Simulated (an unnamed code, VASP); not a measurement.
One calculation of In2Au, two programs

```
CELL_PARAMETERS angstrom
0.00000 3.25100 3.18598
3.25100 0.00000 3.18598
3.25100 3.25100 0.00000
ATOMIC_POSITIONS crystal
In 0.25000 0.25000 0.25000
In 0.75000 0.75000 0.75000
Au 0.00000 0.00000 0.00000
```

Change from the starting cell: zz strain of -2 %, crystal datasets.

Alike in both runs: task electric field gradients; functional LDA; k mesh 10 × 10 × 10; occupations fermi-dirac, width 0.05 eV; no spin polarisation.

```csv
,VASP,unnamed code
version,VASP 6.6.1,unnamed code
potentials or method,"VASP PAW LDA potentials, release 64 (In_d, Au), cutoff 520 eV","all-electron PAW with datasets made for the crystal, scalar-relativistic"
```

|  | VASP | unnamed code | unnamed code less VASP |
| --- | --- | --- | --- |
| pressure (GPa) | 0.3 | 0.2 | -0.13 |
| traceless stress, the component that is largest in VASP (GPa) | 0.53 | 0.52 | -0.015 |
| size of Vzz on the site where it differs most (V/Å²) | 5.8 | 1.3 | -4.55 |

LDA's correlation is that of Perdew and Zunger in VASP and of Perdew and Wang (1992) in the unnamed code. The unnamed code ran all-electron here, and VASP with PAW potentials.

Neither program's run includes spin-orbit coupling.

Time and hardware:

|  | VASP | unnamed code |
| --- | --- | --- |
| wall time | not given | 40 s |
| run on | 1 core | 1 thread |
| processor | AMD EPYC 9R45 (Zen 5) | Arm Neoverse V1 |
| launch command | `mpirun -np 1 vasp_std > vasp.out` | `dft run input.yaml --threads 1 --pin off --max-ram 4096MiB --backend cpu --events-out ev --progress --plain --runs-dir out` |

Each run was timed once on a shared host, so it is rough. A run may also have computed things that aren't shown. The unnamed code was a development build. These times show the scale of the cost.
